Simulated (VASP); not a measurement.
# Si2W (I4/mmm) in VASP: single point with LDA

Aim: the single point of Si2W with LDA.

All numbers are computed with VASP 6.6.1; they aren't measurements. Logs are shortened: lines on timing, memory, paths and dates and some standing lists are left out, and cuts for length are marked.

## Step 1: The cell of the first run

The structure is tetragonal, space group I4/mmm (No. 139). The conventional cell has a = 3.214 Å, b = 3.214 Å, c = 7.830 Å, α = 90.00°, β = 90.00°, γ = 90.00°. Within 3.4 Å of Si (site symmetry 4mm) lie 9 Si at 2.59 to 3.21 Å and 5 W at 2.62 Å. W (site symmetry 4/mmm) has 10 Si at 2.62 Å and 4 W at 3.21 Å within 3.4 Å.

## Step 2: Single point, LDA

Input file INCAR:

```
SYSTEM = Si2W
  PREC = Accurate
  ENCUT = 500
  EDIFF = 1E-6
  ISMEAR = -1
  SIGMA = 0.1
  LREAL = .False.
  LASPH = .True.
  NELM = 120
  ALGO = Normal
  ISIF = 2
  LWAVE = .False.
  LCHARG = .False.
  NBANDS = 18
  GGA_COMPAT = .False.
```

Input file KPOINTS:

```
Automatic mesh
0
Gamma
  13 13 13
  0 0 0
```

Input file POSCAR:

```
Si2W
1.0
   -1.6069000000      1.6069000000      3.9149500000
    1.6069000000     -1.6069000000      3.9149500000
    1.6069000000      1.6069000000     -3.9149500000
Si W
2 1
Direct
    0.3347000000      0.3347000000      0.0000000000
    0.6653000000      0.6653000000      0.0000000000
    0.0000000000      0.0000000000      0.0000000000
```

Potentials or basis: VASP PAW LDA potentials, release 64 (Si, W_sv).

The run is started by

```console
cat potpaw_LDA.64/Si/POTCAR potpaw_LDA.64/W_sv/POTCAR > POTCAR
mpirun -np 1 vasp_std > vasp.out
```

OUTCAR:

```text
SYSTEM = Si2W
   PREC = Accurate
   ENCUT = 500
   EDIFF = 1E-6
   ISMEAR = -1
   LREAL = .False.
   LASPH = .True.
   NELM = 120
   ISIF = 2

 ion  position               nearest neighbor table
   1  0.335  0.335  0.000-   2 2.59   3 2.62   3 2.62   3 2.62   3 2.62   3 2.62   2 2.63   2 2.63
                             2 2.63   2 2.63
   2  0.665  0.665  0.000-   1 2.59   3 2.62   3 2.62   3 2.62   3 2.62   3 2.62   1 2.63   1 2.63
                             1 2.63   1 2.63
   3  0.000  0.000  0.000-   2 2.62   2 2.62   2 2.62   1 2.62   2 2.62   1 2.62   1 2.62   1 2.62
                             1 2.62   2 2.62

  LATTYP: Found a body centered tetragonal cell.
 ALAT       =     3.2138000000
 C/A-ratio  =     2.4363370465

  Lattice vectors:

 A1 = (  -1.6069000000,   1.6069000000,   3.9149500000)
 A2 = (   1.6069000000,  -1.6069000000,   3.9149500000)
 A3 = (   1.6069000000,   1.6069000000,  -3.9149500000)

Analysis of symmetry for initial positions (statically):
=====================================================================
 Subroutine PRICEL returns:
 Original cell was already a primitive cell.

 Routine SETGRP: Setting up the symmetry group for a
 body centered tetragonal supercell.

 Subroutine GETGRP returns: Found 16 space group operations
 (whereof 16 operations were pure point group operations)
 out of a pool of 16 trial point group operations.

The static configuration has the point symmetry D_4h.

Analysis of symmetry for dynamics (positions and initial velocities):
=====================================================================
 Subroutine PRICEL returns:
 Original cell was already a primitive cell.

 Routine SETGRP: Setting up the symmetry group for a
 body centered tetragonal supercell.

 Subroutine GETGRP returns: Found 16 space group operations
 (whereof 16 operations were pure point group operations)
 out of a pool of 16 trial point group operations.

The dynamic configuration has the point symmetry D_4h.

 Subroutine INISYM returns: Found 16 space group operations
 (whereof 16 operations are pure point group operations),
 and found     1 'primitive' translations

----------------------------------------------------------------------------------------

                                     Primitive cell

  volume of cell :      40.4356

  direct lattice vectors                    reciprocal lattice vectors
    -1.606900000  1.606900000  3.914950000     0.000000000  0.311158131  0.127715552
     1.606900000 -1.606900000  3.914950000     0.311158131  0.000000000  0.127715552
     1.606900000  1.606900000 -3.914950000     0.311158131  0.311158131  0.000000000

  length of vectors
     4.526708376  4.526708376  4.526708376     0.336348992  0.336348992  0.440044048

  position of ions in fractional coordinates (direct lattice)
     0.334700000  0.334700000  0.000000000
     0.665300000  0.665300000  0.000000000
     0.000000000  0.000000000  0.000000000

  ion indices of the primitive-cell ions
   primitive index   ion index
                 1           1
                 2           2
                 3           3

----------------------------------------------------------------------------------------

 KPOINTS: Automatic mesh

Automatic generation of k-mesh.
 Grid dimensions read from file:
 generate k-points for:   13   13   13

 Generating k-lattice:

  Cartesian coordinates                     Fractional coordinates (reciprocal lattice)
     0.000000000  0.023935241  0.009824273     0.076923077  0.000000000  0.000000000
     0.023935241  0.000000000  0.009824273     0.000000000  0.076923077  0.000000000
     0.023935241  0.023935241  0.000000000     0.000000000  0.000000000  0.076923077

  Length of vectors
     0.025872999  0.025872999  0.033849542

  Shift w.r.t. Gamma in fractional coordinates (k-lattice)
     0.000000000  0.000000000  0.000000000

 Subroutine IBZKPT returns following result:
 ===========================================

 Found    196 irreducible k-points:

 Following reciprocal coordinates:
            Coordinates               Weight
  0.000000  0.000000  0.000000      1.000000
  0.076923  0.000000 -0.000000      8.000000
  0.153846  0.000000 -0.000000      8.000000
  0.230769  0.000000  0.000000      8.000000
  0.307692  0.000000 -0.000000      8.000000
  0.384615  0.000000 -0.000000      8.000000
[... 16 lines left out ...]
  0.384615  0.153846  0.000000     16.000000
  0.461538  0.153846  0.000000     16.000000
 [... further k-points ...]
   k-points           NKPTS =    196   k-points in BZ     NKDIM =    196   number of bands    NBANDS=     18
   number of dos      NEDOS =    301   number of ions     NIONS =      3
   total plane-waves  NPLWV =  46656
   dimension x,y,z NGX =    36 NGY =   36 NGZ =   36
   dimension x,y,z NGXF=    72 NGYF=   72 NGZF=   72
   ions per type =               2   1
   NGX,Y,Z   is equivalent  to a cutoff of  13.22, 13.22, 13.22 a.u.
   NGXF,Y,Z  is equivalent  to a cutoff of  26.44, 26.44, 26.44 a.u.
 SYSTEM =  Si2W
   PREC   = accura    normal or accurate (medium, high low for compatibility)
   ISTART =      0    job   : 0-new  1-cont  2-samecut
   ICHARG =      2    charge: 1-file 2-atom 10-const
   ISPIN  =      1    spin polarized calculation?
   LNONCOLLINEAR =      F non collinear calculations
   LSORBIT =      F    spin-orbit coupling
   LASPH  =      T    aspherical Exc in radial PAW
   ENCUT  =  500.0 eV  36.75 Ry    6.06 a.u.   8.25  8.25  8.25*2*pi/ulx,y,z
   NELM   =    120;   NELMIN=  2; NELMDL= -5     # of ELM steps
   EDIFF  = 0.1E-05   stopping-criterion for ELM
   LREAL  =      F    real-space projection
   EDIFFG = 0.1E-04   stopping-criterion for IOM
   NSW    =      0    number of steps for IOM
   IBRION =     -1    ionic relax: 0-MD 1-quasi-New 2-CG
   NFREE  =      0    steps in history (QN), initial steepest desc. (CG)
   ISIF   =      2    stress and relaxation
   ISYM   =      2    0-nonsym 1-usesym 2-fastsym
   POTIM  = 0.5000    time-step for ionic-motion
   TEBEG  =    0.0;   TEEND  =   0.0 temperature during run
   PSTRESS=    0.0 pullay stress
   NELECT =      22.0000    total number of electrons
   NUPDOWN=      -1.0000    fix difference up-down
   EMIN   =  10.00;   EMAX   =-10.00  energy-range for DOS
   EFERMI =   0.00;   METHOD = LEGACY
   ISMEAR =    -1;   SIGMA  =   0.10  broadening in eV -4-tet -1-fermi 0-gaus
   EFERMI_NEDOS =   21; number of points for ismear=-14 and -15
   IALGO  =     38    algorithm
   IMIX   =      4    mixing-type and parameters
     AMIX     =   0.40;   BMIX     =  1.00
     AMIX_MAG =   1.60;   BMIX_MAG =  1.00
  volume/ion in A,a.u.               =      13.48        90.96
  Fermi-wavevector in a.u.,A,eV,Ry     =   1.336476  2.525573 24.302284  1.786167
  Thomas-Fermi vector in A             =   2.465099
   LORBIT       =      0    0 simple, 1 ext, 2 COOP (PROOUT), +10 PAW based schemes
   GGA     = CA    functional components
   LHFCALC =     F    Hartree Fock is set to
   AEXX    =    0.0000 exact exchange contribution
   IVDW    =     0    specifies the selected vdW correction
   LEPSILON=     F    determine dielectric tensor
   LRPA    =     F    only Hartree local field effects (RPA)
 non-spin polarized calculation
  energy-cutoff  :      500.00
  volume of cell :       40.44
 maximum number of plane-waves:      1041
 NGX is ok and might be reduce to    36

 number of electron      21.9999999 magnetization

 Free energy of the ion-electron system (eV)
  ---------------------------------------------------
  ext. energy  EPLUGINS =         0.00000000
  ---------------------------------------------------
  free energy    TOTEN  =       -27.34703420 eV

  energy without entropy =      -27.33656574  energy(sigma->0) =      -27.34179997

 E-fermi :  11.8819     XC(G=0): -12.6464

 val. band max:       11.8741129844   @ k =  -0.3846  -0.4615   0.3846
 cond. band min:      11.9486897743   @ k =  -0.3846  -0.4615   0.3077
 fundamental gap:      0.0745767899
 Fermi energy:        11.8819080434

 k-point     1 :       0.0000    0.0000    0.0000
  band No.  band energies     occupation
      1     -61.5227      2.00000
      2     -26.0466      2.00000
      3     -26.0196      2.00000
      4     -26.0196      2.00000
      5      -2.1078      2.00000
      6       5.0714      2.00000
[... 10 lines left out ...]
     17      17.5490      0.00000
     18      17.5490      0.00000

 k-point     2 :       0.0769    0.0000   -0.0000
  band No.  band energies     occupation
      1     -61.5222      2.00000
      2     -26.0457      2.00000
      3     -26.0325      2.00000
      4     -26.0184      2.00000
      5      -1.9948      2.00000
      6       5.0813      2.00000
[... 10 lines left out ...]
     17      17.5619      0.00000
     18      17.9645      0.00000

 k-point     3 :       0.1538    0.0000   -0.0000
  band No.  band energies     occupation
      1     -61.5210      2.00000
      2     -26.0682      2.00000
      3     -26.0430      2.00000
      4     -26.0152      2.00000
      5      -1.6605      2.00000
      6       5.0707      2.00000
[... 10 lines left out ...]
     17      17.7942      0.00000
     18      18.9139      0.00000

 k-point     4 :       0.2308    0.0000    0.0000
  band No.  band energies     occupation
      1     -61.5192      2.00000
      2     -26.1180      2.00000
      3     -26.0392      2.00000
      4     -26.0106      2.00000
      5      -1.1193      2.00000
      6       4.8871      2.00000
[... 375 lines left out ...]
      4     -26.0323      2.00000
      5       0.2013      2.00000
      6       4.0400      2.00000
[... 10 lines left out ...]
     17      19.0177      0.00000
     18      20.1732      0.00000

 k-point    23 :       0.3846    0.1538    0.0000
  band No.  band energies     occupation
      1     -61.5141      2.00000
      2     -26.2072      2.00000
      3     -26.0482      2.00000
      4     -26.0282      2.00000
      5       1.0606      2.00000
      6       3.3868      2.00000
[... 10 lines left out ...]
     17      19.1877      0.00000
     18      20.3550      0.00000

 k-point    24 :       0.4615    0.1538    0.0000
  band No.  band energies     occupation
      1     -61.5132      2.00000
      2     -26.2310      2.00000
      3     -26.0456      2.00000
      4     -26.0255      2.00000
      5       2.0009      2.00000
      6       2.4731      2.00000
[... 10 lines left out ...]
     17      19.2986      0.00000
     18      20.5416      0.00000

 [... further k-points ...]
[... 5 lines left out ...]
  --------------------------------------------------------------------------------------
  -------------------------------------------------------------------------------------
  Total       -1.2652754     -1.2652754     -1.2663264      0.0000000     -0.0000000     -0.0000000
  in kB      -50.1339263    -50.1339263    -50.1755733      0.0000000     -0.0000000     -0.0000000
  external PRESSURE =     -50.1478086 kB  Pullay stress =       0.0000000 kB

 VOLUME and BASIS-vectors are now :
 -----------------------------------------------------------------------------
  energy-cutoff  :      500.00
  volume of cell :       40.44
      direct lattice vectors                 reciprocal lattice vectors
    -1.606900000  1.606900000  3.914950000     0.000000000  0.311158131  0.127715552
     1.606900000 -1.606900000  3.914950000     0.311158131  0.000000000  0.127715552
     1.606900000  1.606900000 -3.914950000     0.311158131  0.311158131  0.000000000

 POSITION                                       TOTAL-FORCE (eV/Angst)
 -----------------------------------------------------------------------------------
      0.00000      0.00000      2.62067         0.000000      0.000000      0.044411
      0.00000      0.00000      5.20923        -0.000000     -0.000000     -0.044411
      0.00000      0.00000      0.00000         0.000000      0.000000     -0.000000
 -----------------------------------------------------------------------------------
    total drift:                               -0.000000     -0.000000      0.000000

  FREE ENERGIE OF THE ION-ELECTRON SYSTEM (eV)
  ---------------------------------------------------
  free  energy   TOTEN  =       -27.3470342015 eV

  energy  without entropy=      -27.3365657409  energy(sigma->0) =      -27.34179997
```

Run time: 4.3 min. Hardware: 1 thread of Intel Xeon 8481C, shared host; peak memory 0.26 GiB.

What came out:

| Item | Value |
| --- | --- |
| Free energy | -27.3470 eV |
| Pressure | -5.0 GPa |
| Largest force | 0.044 eV/Å |
| Band gap on the k mesh | zero (bands 11 and 12 overlap by 1.19 eV) |

Forces on the atoms (eV/Å):
```
Si   0.000  0.000  0.044
Si   0.000  0.000 -0.044
W    0.000  0.000  0.000
```

Levels at points of the mesh, in eV from the Fermi level:
| k point | band 7 | band 8 | band 9 | band 10 | band 11 | band 12 | band 13 | band 14 | band 15 | band 16 |
| --- | --- | --- | --- | --- | --- | --- | --- | --- | --- | --- |
| (0.00, 0.00, 0.00) | -3.70 | -3.34 | -2.83 | -2.83 | 0.59 | 2.74 | 3.02 | 3.11 | 3.11 | 4.59 |

Caveat: the cell stands under tension; spin-orbit coupling is left out, which moves the levels of the heavy elements.

The gap in the log of VASP goes by the Fermi energy; the results here count the filled bands.